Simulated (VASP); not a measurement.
# SrTe (P1) in VASP: single point with PBE

Aim: the single point of SrTe with PBE.

Everything below comes from runs of VASP 6.6.1. Logs are shortened: lines on timing, memory, paths and dates and some standing lists are left out, and cuts for length are marked.

**1. The cell of the first run**

The typed cell holds 16 atoms: a = 9.483 Å, b = 9.483 Å, c = 9.483 Å, α = 60.00°, β = 60.00°, γ = 60.00°.

**2. Single point, PBE**

Contents of INCAR:

```
  ALGO = Normal
  EDIFF = 1E-6
  ENCUT = 400
  GGA = PE
  GGA_COMPAT = False
  ISIF = 2
  ISMEAR = -1
  LASPH = True
  LCHARG = False
  LREAL = False
  LWAVE = False
  NBANDS = 78
  NELM = 120
  PREC = Accurate
  SIGMA = 0.052
```

Contents of KPOINTS:

```
k-points
0
Gamma
  2 2 2
```

Contents of POSCAR:

```
SrTe
1.0
    0.0000000000      6.7055164041      6.7055164041
    6.7055164041      0.0000000000      6.7055164041
    6.7055164041      6.7055164041      0.0000000000
Sr Te
8 8
Direct
    0.0076103013     -0.0092389603      0.0153671983
   -0.0162746601     -0.0024681171      0.5110978474
    0.0209203127      0.4924468603     -0.0043582773
    0.0051555313      0.5083759840      0.4914903344
    0.5077359140      0.0014582769     -0.0100971343
    0.5079939105     -0.0173510127      0.5186520009
    0.4850413158      0.5076486724     -0.0035532685
    0.5137439524      0.4983405153      0.4832935012
    0.2379526652      0.2547979003      0.2499671016
    0.2412257166      0.2602461757      0.7434364036
    0.2425831811      0.7546123512      0.2567052851
    0.2497847144      0.7362424014      0.7534929744
    0.7508019065      0.2740527931      0.2423478524
    0.7429404687      0.2544244764      0.7629869486
    0.7655102442      0.7314396393      0.2494324671
    0.7472775694      0.7484589847      0.7403317956
```

Potentials or basis: VASP PAW PBE potentials, release 64 (Sr_sv, Te).

Started as:

```bash
$ cat potpaw_PBE.64/Sr_sv/POTCAR potpaw_PBE.64/Te/POTCAR > POTCAR
$ mpirun -np 1 vasp_std > vasp.out
```

OUTCAR:

```text
EDIFF = 1E-6
   ENCUT = 400
   GGA = PE
   ISIF = 2
   ISMEAR = -1
   LASPH = True
   LREAL = False
   NELM = 120
   PREC = Accurate

 ion  position               nearest neighbor table
   1  0.008  0.991  0.015-  11 3.19  15 3.37  10 3.38  13 3.43  12 3.47  14 3.47   4 4.55   7 4.56
                             2 4.62   5 4.68   6 4.73   3 4.73   6 4.76   3 4.76   5 4.81   2 4.87
   2  0.984  0.998  0.511-  16 3.26  11 3.34  13 3.38  12 3.41  14 3.41   9 3.43   5 4.53   6 4.55
                             8 4.61   1 4.62   4 4.63   3 4.70   3 4.80   4 4.86   1 4.87   8 4.89
   3  0.021  0.492  0.996-   9 3.17  12 3.17  10 3.26  13 3.28  15 3.31  16 3.55   7 4.48   5 4.64
                             2 4.70   4 4.71   8 4.72   1 4.73   1 4.76   8 4.77   4 4.78   2 4.80
   4  0.005  0.508  0.491-  15 3.23  11 3.24  10 3.27  16 3.28   9 3.32  14 3.46   1 4.55   6 4.61
                             7 4.62   2 4.63   3 4.71   8 4.74   8 4.75   3 4.78   2 4.86   7 4.86
   5  0.508  0.001  0.990-  14 3.28  16 3.37  11 3.44  10 3.44   9 3.45  15 3.47   2 4.53   6 4.56
                             3 4.64   1 4.68   8 4.73   7 4.73   8 4.76   7 4.76   1 4.81   3 4.85
   6  0.508  0.983  0.519-  16 3.09  10 3.38  12 3.39  15 3.49  13 3.59   9 3.61   7 4.52   2 4.55
                             5 4.56   4 4.61   1 4.73   8 4.74   1 4.76   8 4.76   4 4.88   5 4.93
   7  0.485  0.508  0.996-  12 3.21  14 3.27   9 3.35  16 3.37  11 3.40  13 3.44   3 4.48   6 4.52
                             1 4.56   4 4.62   8 4.71   5 4.73   5 4.76   8 4.78   4 4.86   1 4.93
   8  0.514  0.498  0.483-  13 3.12  15 3.25  11 3.35  12 3.41  14 3.42  10 3.43   2 4.61   7 4.71
                             3 4.72   5 4.73   4 4.74   6 4.74   4 4.75   6 4.76   5 4.76   3 4.77
   9  0.238  0.255  0.250-   3 3.17   4 3.32   7 3.35   2 3.43   5 3.45   6 3.61
  10  0.241  0.260  0.743-   3 3.26   4 3.27   6 3.38   1 3.38   8 3.43   5 3.44
  11  0.243  0.755  0.257-   1 3.19   4 3.24   2 3.34   8 3.35   7 3.40   5 3.44
  12  0.250  0.736  0.753-   3 3.17   7 3.21   6 3.39   8 3.41   2 3.41   1 3.47
  13  0.751  0.274  0.242-   8 3.12   3 3.28   2 3.38   1 3.43   7 3.44   6 3.59
  14  0.743  0.254  0.763-   7 3.27   5 3.28   2 3.41   8 3.42   4 3.46   1 3.47
  15  0.766  0.731  0.249-   4 3.23   8 3.25   3 3.31   1 3.37   5 3.47   6 3.49
  16  0.747  0.748  0.740-   6 3.09   2 3.26   4 3.28   5 3.37   7 3.37   3 3.55

  LATTYP: Found a face centered cubic cell.
 ALAT       =    13.4110328082

  Lattice vectors:

 A1 = (   0.0000000000,   6.7055164041,   6.7055164041)
 A2 = (   6.7055164041,   0.0000000000,   6.7055164041)
 A3 = (   6.7055164041,   6.7055164041,   0.0000000000)

Analysis of symmetry for initial positions (statically):
=====================================================================
 Subroutine PRICEL returns:
 Original cell was already a primitive cell.

 Routine SETGRP: Setting up the symmetry group for a
 face centered cubic supercell.

 Subroutine GETGRP returns: Found  1 space group operations
 (whereof  1 operations were pure point group operations)
 out of a pool of 48 trial point group operations.

The static configuration has the point symmetry C_1 .

Analysis of symmetry for dynamics (positions and initial velocities):
=====================================================================
 Subroutine PRICEL returns:
 Original cell was already a primitive cell.

 Routine SETGRP: Setting up the symmetry group for a
 face centered cubic supercell.

 Subroutine GETGRP returns: Found  1 space group operations
 (whereof  1 operations were pure point group operations)
 out of a pool of 48 trial point group operations.

The dynamic configuration has the point symmetry C_1 .

 Subroutine INISYM returns: Found  1 space group operations
 (whereof  1 operations are pure point group operations),
 and found     1 'primitive' translations

----------------------------------------------------------------------------------------

                                     Primitive cell

  volume of cell :     603.0130

  direct lattice vectors                    reciprocal lattice vectors
     0.000000000  6.705516404  6.705516404    -0.074565473  0.074565473  0.074565473
     6.705516404  0.000000000  6.705516404     0.074565473 -0.074565473  0.074565473
     6.705516404  6.705516404  0.000000000     0.074565473  0.074565473 -0.074565473

  length of vectors
     9.483032241  9.483032241  9.483032241     0.129151187  0.129151187  0.129151187

  position of ions in fractional coordinates (direct lattice)
     0.007610301  0.990761040  0.015367198
     0.983725340  0.997531883  0.511097847
     0.020920313  0.492446860  0.995641723
     0.005155531  0.508375984  0.491490334
     0.507735914  0.001458277  0.989902866
     0.507993910  0.982648987  0.518652001
[... 8 lines left out ...]
     0.765510244  0.731439639  0.249432467
     0.747277569  0.748458985  0.740331796

  ion indices of the primitive-cell ions
   primitive index   ion index
                 1           1
                 2           2
                 3           3
                 4           4
                 5           5
                 6           6
[... 8 lines left out ...]
                15          15
                16          16

----------------------------------------------------------------------------------------

 KPOINTS: k-points

Automatic generation of k-mesh.
 Grid dimensions read from file:
 generate k-points for:    2    2    2

 Generating k-lattice:

  Cartesian coordinates                     Fractional coordinates (reciprocal lattice)
    -0.037282736  0.037282736  0.037282736     0.500000000  0.000000000  0.000000000
     0.037282736 -0.037282736  0.037282736     0.000000000  0.500000000  0.000000000
     0.037282736  0.037282736 -0.037282736     0.000000000  0.000000000  0.500000000

  Length of vectors
     0.064575594  0.064575594  0.064575594

  Shift w.r.t. Gamma in fractional coordinates (k-lattice)
     0.000000000  0.000000000  0.000000000

 Subroutine IBZKPT returns following result:
 ===========================================

 Found      8 irreducible k-points:

 Following reciprocal coordinates:
            Coordinates               Weight
  0.000000  0.000000  0.000000      1.000000
  0.500000  0.000000  0.000000      1.000000
  0.000000  0.500000  0.000000      1.000000
  0.000000  0.000000  0.500000      1.000000
  0.500000  0.500000  0.500000      1.000000
  0.500000  0.500000  0.000000      1.000000
  0.000000  0.500000  0.500000      1.000000
  0.500000  0.000000  0.500000      1.000000
   k-points           NKPTS =      8   k-points in BZ     NKDIM =      8   number of bands    NBANDS=     78
   number of dos      NEDOS =    301   number of ions     NIONS =     16
   total plane-waves  NPLWV = 262144
   dimension x,y,z NGX =    64 NGY =   64 NGZ =   64
   dimension x,y,z NGXF=   128 NGYF=  128 NGZF=  128
   ions per type =               8   8
   NGX,Y,Z   is equivalent  to a cutoff of  11.22, 11.22, 11.22 a.u.
   NGXF,Y,Z  is equivalent  to a cutoff of  22.44, 22.44, 22.44 a.u.
 SYSTEM =  unknown system
   PREC   = accura    normal or accurate (medium, high low for compatibility)
   ISTART =      0    job   : 0-new  1-cont  2-samecut
   ICHARG =      2    charge: 1-file 2-atom 10-const
   ISPIN  =      1    spin polarized calculation?
   LNONCOLLINEAR =      F non collinear calculations
   LSORBIT =      F    spin-orbit coupling
   LASPH  =      T    aspherical Exc in radial PAW
   ENCUT  =  400.0 eV  29.40 Ry    5.42 a.u.  15.46 15.46 15.46*2*pi/ulx,y,z
   NELM   =    120;   NELMIN=  2; NELMDL= -5     # of ELM steps
   EDIFF  = 0.1E-05   stopping-criterion for ELM
   LREAL  =      F    real-space projection
   EDIFFG = 0.1E-04   stopping-criterion for IOM
   NSW    =      0    number of steps for IOM
   IBRION =     -1    ionic relax: 0-MD 1-quasi-New 2-CG
   NFREE  =      0    steps in history (QN), initial steepest desc. (CG)
   ISIF   =      2    stress and relaxation
   ISYM   =      2    0-nonsym 1-usesym 2-fastsym
   POTIM  = 0.5000    time-step for ionic-motion
   TEBEG  =    0.0;   TEEND  =   0.0 temperature during run
   PSTRESS=    0.0 pullay stress
   NELECT =     128.0000    total number of electrons
   NUPDOWN=      -1.0000    fix difference up-down
   EMIN   =  10.00;   EMAX   =-10.00  energy-range for DOS
   EFERMI =   0.00;   METHOD = LEGACY
   ISMEAR =    -1;   SIGMA  =   0.05  broadening in eV -4-tet -1-fermi 0-gaus
   EFERMI_NEDOS =   21; number of points for ismear=-14 and -15
   IALGO  =     38    algorithm
   IMIX   =      4    mixing-type and parameters
     AMIX     =   0.40;   BMIX     =  1.00
     AMIX_MAG =   1.60;   BMIX_MAG =  1.00
  volume/ion in A,a.u.               =      37.69       254.33
  Fermi-wavevector in a.u.,A,eV,Ry     =   0.976568  1.845446 12.975679  0.953686
  Thomas-Fermi vector in A             =   2.107197
   LORBIT       =      0    0 simple, 1 ext, 2 COOP (PROOUT), +10 PAW based schemes
   GGA     = PE    functional components
   LHFCALC =     F    Hartree Fock is set to
   AEXX    =    0.0000 exact exchange contribution
   IVDW    =     0    specifies the selected vdW correction
   LEPSILON=     F    determine dielectric tensor
   LRPA    =     F    only Hartree local field effects (RPA)
 non-spin polarized calculation
  energy-cutoff  :      400.00
  volume of cell :      603.01
 maximum number of plane-waves:     10969
 NGX is ok and might be reduce to    64
   NGX = 31   NGY = 31   NGZ = 31

 number of electron     127.9999999 magnetization

 Free energy of the ion-electron system (eV)
  ---------------------------------------------------
  ext. energy  EPLUGINS =         0.00000000
  ---------------------------------------------------
  free energy    TOTEN  =       -65.45219563 eV

  energy without entropy =      -65.45219557  energy(sigma->0) =      -65.45219560

 E-fermi :   3.5915     XC(G=0):  -8.4267

 val. band max:        2.7225664865   @ k =   0.0000   0.0000   0.0000
 cond. band min:       4.4552187535   @ k =   0.0000   0.0000   0.0000
 fundamental gap:      1.7326522670
 Fermi energy:         3.5915044887

 k-point     1 :       0.0000    0.0000    0.0000
  band No.  band energies     occupation
      1     -32.1943      2.00000
      2     -32.1927      2.00000
      3     -32.1088      2.00000
      4     -32.0995      2.00000
      5     -31.9820      2.00000
      6     -31.9150      2.00000
[... 68 lines left out ...]
     75       6.5108      0.00000
     76       6.5340      0.00000

 k-point     2 :       0.5000    0.0000    0.0000
  band No.  band energies     occupation
      1     -32.1943      2.00000
      2     -32.1927      2.00000
      3     -32.1088      2.00000
      4     -32.0995      2.00000
      5     -31.9820      2.00000
      6     -31.9150      2.00000
[... 68 lines left out ...]
     75       6.7084      0.00000
     76       6.7326      0.00000

 k-point     3 :       0.0000    0.5000    0.0000
  band No.  band energies     occupation
      1     -32.1943      2.00000
      2     -32.1927      2.00000
      3     -32.1088      2.00000
      4     -32.0995      2.00000
      5     -31.9820      2.00000
      6     -31.9150      2.00000
[... 384 lines left out ...]
     75       6.9094      0.00000
     76       6.9675      0.00000

 k-point     8 :       0.5000    0.0000    0.5000
  band No.  band energies     occupation
      1     -32.1940      2.00000
      2     -32.1929      2.00000
      3     -32.1087      2.00000
      4     -32.0996      2.00000
      5     -31.9820      2.00000
      6     -31.9150      2.00000
[... 68 lines left out ...]
     75       6.9040      0.00000
     76       6.9344      0.00000
 [bands above 76 left out]

------------------------ aborting loop because EDIFF is reached ----------------------------------------

  FORCE on cell =-STRESS in cart. coord.  units (eV):
  Direction    XX          YY          ZZ          XY          YZ          ZX
  --------------------------------------------------------------------------------------
  -------------------------------------------------------------------------------------
  Total        2.2650764      3.8315720      2.4548010      0.0711578      0.1511461     -0.1131710
  in kB        6.0182018     10.1803072      6.5222914      0.1890630      0.4015881     -0.3006900
  external PRESSURE =       7.5736001 kB  Pullay stress =       0.0000000 kB

 VOLUME and BASIS-vectors are now :
 -----------------------------------------------------------------------------
  energy-cutoff  :      400.00
  volume of cell :      603.01
      direct lattice vectors                 reciprocal lattice vectors
     0.000000000  6.705516404  6.705516404    -0.074565473  0.074565473  0.074565473
     6.705516404  0.000000000  6.705516404     0.074565473 -0.074565473  0.074565473
     6.705516404  6.705516404  0.000000000     0.074565473  0.074565473 -0.074565473

 POSITION                                       TOTAL-FORCE (eV/Angst)
 -----------------------------------------------------------------------------------
      6.74661      0.15408      6.69460         0.028499     -0.600213      0.048058
     10.11614     10.02356     13.28535         0.130487      0.076060      0.458653
      9.97840      6.81657      3.44239         0.085510     -0.398837     -0.327307
      6.70462      3.33027      3.44349        -0.180677      0.141555     -0.419774
      6.64759     10.04244      3.41441         0.252295      0.077674     -0.127422
     10.06700      6.88419      9.99553        -0.073363     -0.992467      0.143761
[... 8 lines left out ...]
      6.57725      6.80571     10.03782         0.403705     -0.451978      0.244274
      9.98311      9.97519     10.02969         0.284979      0.590443     -0.067716
 -----------------------------------------------------------------------------------
    total drift:                               -0.000060      0.000024     -0.000131

  FREE ENERGIE OF THE ION-ELECTRON SYSTEM (eV)
  ---------------------------------------------------
  free  energy   TOTEN  =       -65.4521956265 eV

  energy  without entropy=      -65.4521955662  energy(sigma->0) =      -65.45219560
```

It took 8.8 min on 1 thread of Intel Xeon Platinum 8259CL at 2.50GHz (Skylake/Cascade Lake), shared host; peak memory 0.67 GiB.

What came out:

| Quantity | Value |
| --- | --- |
| Free energy | -65.4522 eV |
| Pressure | 0.8 GPa |
| Largest force | 1.006 eV/Å |
| Band gap on the k mesh | 1.73 eV |

Forces on the atoms (eV/Å):
```
Sr   0.028 -0.600  0.048
Sr   0.130  0.076  0.459
Sr   0.086 -0.399 -0.327
Sr  -0.181  0.142 -0.420
Sr   0.252  0.078 -0.127
Sr  -0.073 -0.992  0.144
Sr   0.004  0.474 -0.050
Sr   0.517  0.137 -0.236
Te  -0.215  0.634 -0.031
Te  -0.340  0.385 -0.016
Te  -0.112  0.189  0.309
Te   0.186 -0.323  0.546
Te  -0.643  0.030 -0.541
Te  -0.328  0.031  0.067
Te   0.404 -0.452  0.244
Te   0.285  0.590 -0.068
```

Stress tensor (GPa, compression positive):
```
 0.60  0.02 -0.03
 0.02  1.02  0.04
-0.03  0.04  0.65
```

Caveat: spin-orbit coupling is left out, which moves the levels of the heavy elements; forces of over 1 eV/Å act on the atoms, so gaps and moduli don't describe the material at rest. A k mesh can miss the band edges.
